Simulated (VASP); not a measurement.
# Li (Im-3m) in VASP: notebook

Runs on Li. Level: LDA. Tasks: single point, relaxation of volume and atoms at fixed shape.

Program: VASP 6.6.1. These are calculated values, not measurements. Logs are shortened: lines on timing, memory, paths and dates and some standing lists are left out, and cuts for length are marked.

## (1) The cell of the first run

The structure is cubic, space group Im-3m (No. 229). The conventional cell has a = 3.365 Å, b = 3.365 Å, c = 3.365 Å, α = 90.00°, β = 90.00°, γ = 90.00°. Within 3.8 Å of Li (site symmetry m-3m) lie 14 Li at 2.91 to 3.36 Å.

## (2) Single point, LDA

The input, INCAR:

```
SYSTEM = Li
ALGO = Normal
EDIFF = 1E-6
ENCUT = 520
ISIF = 2
ISMEAR = 1
LASPH = .True.
LCHARG = .False.
LREAL = .False.
LWAVE = .False.
NBANDS = 8
NELM = 100
PREC = Accurate
SIGMA = 0.05
```

The input, KPOINTS:

```
k-points
0
Gamma
  16 16 16
  0 0 0
```

The input, POSCAR:

```
Li
1.0
   -1.6824220509      1.6824220509      1.6824220509
    1.6824220509     -1.6824220509      1.6824220509
    1.6824220509      1.6824220509     -1.6824220509
Li
1
Direct
    0.0000000000      0.0000000000      0.0000000000
```

Potentials or basis: VASP PAW LDA potentials, release 64 (Li_sv).

Run with:

```
$ cat potpaw_LDA.64/Li_sv/POTCAR > POTCAR
$ mpirun -np 1 vasp_std > vasp.out
```

OUTCAR:

```text
SYSTEM = Li
   EDIFF = 1E-6
   ENCUT = 520
   ISIF = 2
   ISMEAR = 1
   LASPH = .True.
   LREAL = .False.
   NELM = 100
   PREC = Accurate

 ion  position               nearest neighbor table
   1  0.000  0.000  0.000-

  LATTYP: Found a body centered cubic cell.
 ALAT       =     3.3648441018

  Lattice vectors:

 A1 = (  -1.6824220509,   1.6824220509,   1.6824220509)
 A2 = (   1.6824220509,  -1.6824220509,   1.6824220509)
 A3 = (   1.6824220509,   1.6824220509,  -1.6824220509)

Analysis of symmetry for initial positions (statically):
=====================================================================
 Subroutine PRICEL returns:
 Original cell was already a primitive cell.

 Routine SETGRP: Setting up the symmetry group for a
 body centered cubic supercell.

 Subroutine GETGRP returns: Found 48 space group operations
 (whereof 48 operations were pure point group operations)
 out of a pool of 48 trial point group operations.

The static configuration has the point symmetry O_h .

Analysis of symmetry for dynamics (positions and initial velocities):
=====================================================================
 Subroutine PRICEL returns:
 Original cell was already a primitive cell.

 Routine SETGRP: Setting up the symmetry group for a
 body centered cubic supercell.

 Subroutine GETGRP returns: Found 48 space group operations
 (whereof 48 operations were pure point group operations)
 out of a pool of 48 trial point group operations.

The dynamic configuration has the point symmetry O_h .

 Subroutine INISYM returns: Found 48 space group operations
 (whereof 48 operations are pure point group operations),
 and found     1 'primitive' translations

----------------------------------------------------------------------------------------

                                     Primitive cell

  volume of cell :      19.0487

  direct lattice vectors                    reciprocal lattice vectors
    -1.682422051  1.682422051  1.682422051     0.000000000  0.297190589  0.297190589
     1.682422051 -1.682422051  1.682422051     0.297190589  0.000000000  0.297190589
     1.682422051  1.682422051 -1.682422051     0.297190589  0.297190589  0.000000000

  length of vectors
     2.914040472  2.914040472  2.914040472     0.420290961  0.420290961  0.420290961

  position of ions in fractional coordinates (direct lattice)
     0.000000000  0.000000000  0.000000000

  ion indices of the primitive-cell ions
   primitive index   ion index
                 1           1

----------------------------------------------------------------------------------------

 KPOINTS: k-points

Automatic generation of k-mesh.
 Grid dimensions read from file:
 generate k-points for:   16   16   16

 Generating k-lattice:

  Cartesian coordinates                     Fractional coordinates (reciprocal lattice)
     0.000000000  0.018574412  0.018574412     0.062500000  0.000000000  0.000000000
     0.018574412  0.000000000  0.018574412     0.000000000  0.062500000  0.000000000
     0.018574412  0.018574412  0.000000000     0.000000000  0.000000000  0.062500000

  Length of vectors
     0.026268185  0.026268185  0.026268185

  Shift w.r.t. Gamma in fractional coordinates (k-lattice)
     0.000000000  0.000000000  0.000000000

 Subroutine IBZKPT returns following result:
 ===========================================

 Found    145 irreducible k-points:

 Following reciprocal coordinates:
            Coordinates               Weight
  0.000000  0.000000  0.000000      1.000000
  0.062500  0.000000  0.000000     12.000000
  0.125000  0.000000  0.000000     12.000000
  0.187500  0.000000  0.000000     12.000000
  0.250000  0.000000  0.000000     12.000000
  0.312500  0.000000  0.000000     12.000000
[... 16 lines left out ...]
  0.187500  0.187500  0.000000     24.000000
  0.250000  0.187500  0.000000     48.000000
 [... further k-points ...]
   k-points           NKPTS =    145   k-points in BZ     NKDIM =    145   number of bands    NBANDS=      8
   number of dos      NEDOS =    301   number of ions     NIONS =      1
   total plane-waves  NPLWV =  13824
   dimension x,y,z NGX =    24 NGY =   24 NGZ =   24
   dimension x,y,z NGXF=    48 NGYF=   48 NGZF=   48
   ions per type =               1
   NGX,Y,Z   is equivalent  to a cutoff of  13.69, 13.69, 13.69 a.u.
   NGXF,Y,Z  is equivalent  to a cutoff of  27.38, 27.38, 27.38 a.u.
 SYSTEM =  Li
   PREC   = accura    normal or accurate (medium, high low for compatibility)
   ISTART =      0    job   : 0-new  1-cont  2-samecut
   ICHARG =      2    charge: 1-file 2-atom 10-const
   ISPIN  =      1    spin polarized calculation?
   LNONCOLLINEAR =      F non collinear calculations
   LSORBIT =      F    spin-orbit coupling
   LASPH  =      T    aspherical Exc in radial PAW
   ENCUT  =  520.0 eV  38.22 Ry    6.18 a.u.   5.42  5.42  5.42*2*pi/ulx,y,z
   NELM   =    100;   NELMIN=  2; NELMDL= -5     # of ELM steps
   EDIFF  = 0.1E-05   stopping-criterion for ELM
   LREAL  =      F    real-space projection
   EDIFFG = 0.1E-04   stopping-criterion for IOM
   NSW    =      0    number of steps for IOM
   IBRION =     -1    ionic relax: 0-MD 1-quasi-New 2-CG
   NFREE  =      0    steps in history (QN), initial steepest desc. (CG)
   ISIF   =      2    stress and relaxation
   ISYM   =      2    0-nonsym 1-usesym 2-fastsym
   POTIM  = 0.5000    time-step for ionic-motion
   TEBEG  =    0.0;   TEEND  =   0.0 temperature during run
   PSTRESS=    0.0 pullay stress
   NELECT =       3.0000    total number of electrons
   NUPDOWN=      -1.0000    fix difference up-down
   EMIN   =  10.00;   EMAX   =-10.00  energy-range for DOS
   EFERMI =   0.00;   METHOD = LEGACY
   ISMEAR =     1;   SIGMA  =   0.05  broadening in eV -4-tet -1-fermi 0-gaus
   EFERMI_NEDOS =   21; number of points for ismear=-14 and -15
   IALGO  =     38    algorithm
   IMIX   =      4    mixing-type and parameters
     AMIX     =   0.40;   BMIX     =  1.00
     AMIX_MAG =   1.60;   BMIX_MAG =  1.00
  volume/ion in A,a.u.               =      19.05       128.55
  Fermi-wavevector in a.u.,A,eV,Ry     =   0.884084  1.670677 10.634380  0.781605
  Thomas-Fermi vector in A             =   2.004937
   LORBIT       =      0    0 simple, 1 ext, 2 COOP (PROOUT), +10 PAW based schemes
   GGA     = CA    functional components
   LHFCALC =     F    Hartree Fock is set to
   AEXX    =    0.0000 exact exchange contribution
   IVDW    =     0    specifies the selected vdW correction
   LEPSILON=     F    determine dielectric tensor
   LRPA    =     F    only Hartree local field effects (RPA)
 non-spin polarized calculation
 Methfessel and Paxton  Order N= 1 SIGMA  =   0.05
  energy-cutoff  :      520.00
  volume of cell :       19.05
 maximum number of plane-waves:       533
 NGX is ok and might be reduce to    24

 number of electron       3.0000006 magnetization

 Free energy of the ion-electron system (eV)
  ---------------------------------------------------
  ext. energy  EPLUGINS =         0.00000000
  ---------------------------------------------------
  free energy    TOTEN  =        -2.04406165 eV

  energy without entropy =       -2.04388794  energy(sigma->0) =       -2.04400375

 E-fermi :   0.7826     XC(G=0):  -7.3027

 val. band max:        0.7786829315   @ k =   0.3750   0.0625   0.0625
 cond. band min:       0.7941541803   @ k =   0.3125   0.1875   0.0000
 fundamental gap:      0.0154712487
 Fermi energy:         0.7826285523

 k-point     1 :       0.0000    0.0000    0.0000
  band No.  band energies     occupation
      1     -44.7477      2.00000
      2      -2.7903      2.00000
      3      15.7741      0.00000
      4      15.7741      0.00000
      5      15.7742      0.00000
      6      20.9311      0.00000
      7      20.9311      0.00000
      8      20.9311      0.00000

 k-point     2 :       0.0625    0.0000    0.0000
  band No.  band energies     occupation
      1     -44.7467      2.00000
      2      -2.7162      2.00000
      3      15.2811      0.00000
      4      15.3951      0.00000
      5      15.6462      0.00000
      6      19.7582      0.00000
      7      19.9485      0.00000
      8      21.2408      0.00000

 k-point     3 :       0.1250    0.0000    0.0000
  band No.  band energies     occupation
      1     -44.7436      2.00000
      2      -2.4936      2.00000
      3      13.8267      0.00000
      4      14.5769      0.00000
      5      15.2827      0.00000
      6      18.6672      0.00000
      7      18.6725      0.00000
      8      20.8154      0.00000

 k-point     4 :       0.1875    0.0000    0.0000
  band No.  band energies     occupation
      1     -44.7391      2.00000
      2      -2.1226      2.00000
      3      11.8525      0.00000
      4      13.6949      0.00000
      5      14.7635      0.00000
      6      17.5563      0.00000
      7      18.2521      0.00000
      8      20.8491      0.00000

 k-point     5 :       0.2500    0.0000    0.0000
  band No.  band energies     occupation
      1     -44.7339      2.00000
      2      -1.6042      2.00000
      3       9.8142      0.00000
      4      12.9044      0.00000
      5      14.2052      0.00000
      6      16.6347      0.00000
      7      18.1758      0.00000
      8      21.2568      0.00000
[... 177 lines left out ...]
 k-point    22 :       0.4375    0.1250    0.0000
  band No.  band energies     occupation
      1     -44.7191      2.00000
      2       1.3006     -0.00000
      3       4.2983      0.00000
      4       9.9514      0.00000
      5      11.9660      0.00000
      6      17.4876      0.00000
      7      19.3283      0.00000
      8      24.2819      0.00000

 k-point    23 :       0.1875    0.1875    0.0000
  band No.  band energies     occupation
      1     -44.7273      2.00000
      2      -0.7803      2.00000
      3       8.5354      0.00000
      4      10.0965      0.00000
      5      12.7202      0.00000
      6      18.3040      0.00000
      7      18.9907      0.00000
      8      22.2081      0.00000

 k-point    24 :       0.2500    0.1875    0.0000
  band No.  band energies     occupation
      1     -44.7232      2.00000
      2      -0.0431      2.00000
      3       6.9859      0.00000
      4       9.3436      0.00000
      5      12.3017      0.00000
      6      18.4996      0.00000
      7      19.3211      0.00000
      8      22.9634      0.00000

 [... further k-points ...]
[... 5 lines left out ...]
  --------------------------------------------------------------------------------------
  -------------------------------------------------------------------------------------
  Total       -0.0152297     -0.0152297     -0.0152297      0.0000000      0.0000000      0.0000000
  in kB       -1.2809603     -1.2809603     -1.2809603      0.0000000      0.0000000      0.0000000
  external PRESSURE =      -1.2809603 kB  Pullay stress =       0.0000000 kB

 VOLUME and BASIS-vectors are now :
 -----------------------------------------------------------------------------
  energy-cutoff  :      520.00
  volume of cell :       19.05
      direct lattice vectors                 reciprocal lattice vectors
    -1.682422051  1.682422051  1.682422051     0.000000000  0.297190589  0.297190589
     1.682422051 -1.682422051  1.682422051     0.297190589  0.000000000  0.297190589
     1.682422051  1.682422051 -1.682422051     0.297190589  0.297190589  0.000000000

 POSITION                                       TOTAL-FORCE (eV/Angst)
 -----------------------------------------------------------------------------------
      0.00000      0.00000      0.00000         0.000000     -0.000000     -0.000000
 -----------------------------------------------------------------------------------
    total drift:                                0.000000      0.000000     -0.000000

  FREE ENERGIE OF THE ION-ELECTRON SYSTEM (eV)
  ---------------------------------------------------
  free  energy   TOTEN  =        -2.0440616544 eV

  energy  without entropy=       -2.0438879373  energy(sigma->0) =       -2.04400375
```

It took 19 s on 1 thread of Intel Xeon 8259CL, shared host; peak memory 0.13 GiB.

What came out:

| Property | Result |
| --- | --- |
| Free energy | -2.0441 eV |
| Band gap on the k mesh | zero (an odd number of electrons rules out a gap without spin polarisation) |

Caveat: the cutoff is under 1.25 times the usual one of these potentials, so pressure, stress and relaxed cells hold a basis-set (Pulay) error.

## (3) Relaxation of volume and atoms at fixed shape, LDA

This run uses another cell than the first one, of 21.61 Å³/atom.

The input, INCAR:

```
SYSTEM = Li
PREC     = Accurate       ! precision mode
ENCUT    = 600            ! plane-wave cutoff, eV
EDIFF    = 1E-7           ! SCF threshold, eV
ISMEAR   = 1              ! smearing method
SIGMA    = 0.05           ! smearing width, eV
LREAL    = .FALSE.        ! projectors in reciprocal space
LASPH    = .TRUE.         ! aspherical terms in the spheres
NELM     = 60             ! most SCF steps
ALGO     = Normal         ! electronic algorithm
ISIF     = 8              ! what is computed and relaxed
LWAVE    = .FALSE.        ! write WAVECAR
LCHARG   = .FALSE.        ! write CHGCAR
GGA      = CA             ! functional
IBRION   = 2              ! ionic algorithm
NSW      = 50             ! ionic steps
EDIFFG   = -0.02          ! ionic threshold
```

The input, KPOINTS:

```
regular mesh
0
G
  16 16 16
  0 0 0
```

The input, POSCAR:

```
Li
1.0
   -1.7546500000      1.7546500000      1.7546500000
    1.7546500000     -1.7546500000      1.7546500000
    1.7546500000      1.7546500000     -1.7546500000
Li
1
Direct
    0.0000000000      0.0000000000      0.0000000000
```

Potentials or basis: VASP PAW LDA potentials, release 64 (Li_sv).

Run with:

```
$ cat potpaw_LDA.64/Li_sv/POTCAR > POTCAR
$ mpirun -np 1 vasp_std > vasp.out
```

It took 32 s on 1 thread of Intel Xeon 8259CL, shared host; peak memory 0.13 GiB.

It converged, with:

```
Free energy                           : -2.0469 eV
Relaxed volume                        : 18.69 Å³/atom
Relaxed cell                          : a = 2.896 Å, b = 2.896 Å, c = 2.896 Å, α = 109.47°, β = 109.47°, γ = 109.47°
Space group after relaxing (to 0.1 Å) : Im-3m (No. 229)
Energy gained by relaxing             : 16.6 meV/atom
Ionic steps                           : 4
Pressure after relaxing               : 0.1 GPa
Band gap on the k mesh                : zero (an odd number of electrons rules out a gap without spin polarisation)
```

The path:
```tsv
step	energy change (eV)	largest force (eV/Å)	pressure (GPa)	volume (Å³)
1	0.0000	0.0000	-1.67	21.61
2	-0.0066	0.0000	-1.37	20.91
3	-0.0159	0.0000	-0.43	19.32
4	-0.0166	0.0000	0.06	18.69
```

Final structure:
```yaml
crystal:
  lattice:
    - [-1.67192, 1.67192, 1.67192]
    - [1.67192, -1.67192, 1.67192]
    - [1.67192, 1.67192, -1.67192]
  atoms:
    - { symbol: Li, position: [0.00000, 0.00000, 0.00000] }
```

Levels at points of the mesh, in eV from the Fermi level:
```csv
k point,band 1,band 2,band 3,band 4
"(0.00, 0.00, 0.00)",-45.49,-3.60,15.20,15.20
"(0.50, 0.00, 0.00)",-45.46,0.21,3.57,10.77
"(0.50, 0.50, 0.50)",-45.44,5.72,5.72,5.72
```

Caveat: the cutoff is under 1.25 times the usual one of these potentials, so pressure, stress and relaxed cells hold a basis-set (Pulay) error.
